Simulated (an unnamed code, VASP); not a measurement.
# NaTiPt3 in VASP and in the unnamed code

INCAR

```
PREC     = Accurate       # precision mode
ENCUT    = 520            # plane-wave cutoff, eV
EDIFF    = 1E-7           # SCF threshold, eV
ISMEAR   = 0              # smearing method
SIGMA    = 0.1            # smearing width, eV
LREAL    = F              # projectors in reciprocal space
LASPH    = T              # aspherical terms in the spheres
NELM     = 80             # most SCF steps
ALGO     = Fast           # electronic algorithm
ISIF     = 2              # what is computed and relaxed
LWAVE    = F              # write WAVECAR
LCHARG   = F              # write CHGCAR
GGA      = PE             # functional
NBANDS   = 32             # bands
```

KPOINTS

```
regular mesh
0
Gamma
  6 6 4
```

Contents of POSCAR:

```
NaTiPt3
1.0
    4.6860601400      0.0000000000      0.0000000000
   -2.3430300700      4.0582471200      0.0000000000
    0.0000000000      0.0000000000      4.8717980300
Na Ti Pt
1 1 3
Direct
    0.0000000000      0.0000000000      0.5000000000
    0.0000000000      0.0000000000      0.0000000000
    0.5380831900      0.0000000000      0.5000000000
    0.0000000000      0.5380831900      0.5000000000
    0.4619168100      0.4619168100      0.5000000000
```

Input for the unnamed code:

```yaml
crystal:
  lattice:
    - [4.68606014, 0.0, 0.0]
    - [-2.34303007, 4.05824712, 0.0]
    - [0.0, 0.0, 4.87179803]
  atoms:
    - { symbol: Na, position: [0.0, 0.0, 0.5] }
    - { symbol: Ti, position: [0.0, 0.0, 0.0] }
    - { symbol: Pt, position: [0.53808319, 0.0, 0.5] }
    - { symbol: Pt, position: [0.0, 0.53808319, 0.5] }
    - { symbol: Pt, position: [0.46191681, 0.46191681, 0.5] }
basis:
  ecutwfc: 420
kpoints:
  mp_grid: { grid: [6, 6, 4] }
hamiltonian:
  xc: pbe
scf:
  occupations: { method: gaussian, width: 0.1 }
  lower_state_search: "off"
output:
  forces: true
  stress: true
  eigenvalues: true
```

Alike in both runs: task single point; functional PBE; k mesh 6 × 6 × 4; occupations gaussian, width 0.1 eV; no spin polarisation.

```csv
,VASP,unnamed code
version,VASP 6.6.1,unnamed code
potentials or method,"VASP PAW PBE potentials, release 64 (Na_pv, Ti_sv, Pt)","scalar-relativistic, plane waves, PAW"
plane-wave cutoff (eV),520,420
valence electrons in the cell,49,75
```

|  | VASP | unnamed code | unnamed code less VASP |
| --- | --- | --- | --- |
| gap on the k mesh at the Fermi level (eV) | none | none | - |
| rms of the force components (eV/Å) | 0.669 | 0.637 | -0.0321 |

Atom by atom the forces differ by 0.032 eV/Å (rms over components). A gap of «none» marks a metal or a gap that the smearing closes. The functional is the same, so the differences come from potentials, cutoffs and numerics. VASP's potentials hold 49 valence electrons a cell and the unnamed code's 75, so a difference there can come from the potentials and not from the codes.

Spin-orbit coupling is off throughout.

How long it took:

|  | VASP | unnamed code |
| --- | --- | --- |
| wall time | not given | 8.1 s |
| run on | 1 core | 1 thread |
| processor | Intel Xeon Platinum 8488C (Sapphire Rapids) | Arm Neoverse V2 |
| launch command | `mpirun -np 1 vasp_std > vasp.out` | `dft run input.yaml --threads 1 --pin off --max-ram 2560MiB --backend cpu --events-out ev --progress --plain --runs-dir out` |

Each run was timed once on a shared host, so it is rough. A time includes anything else that the run computed. The unnamed code was a development build.
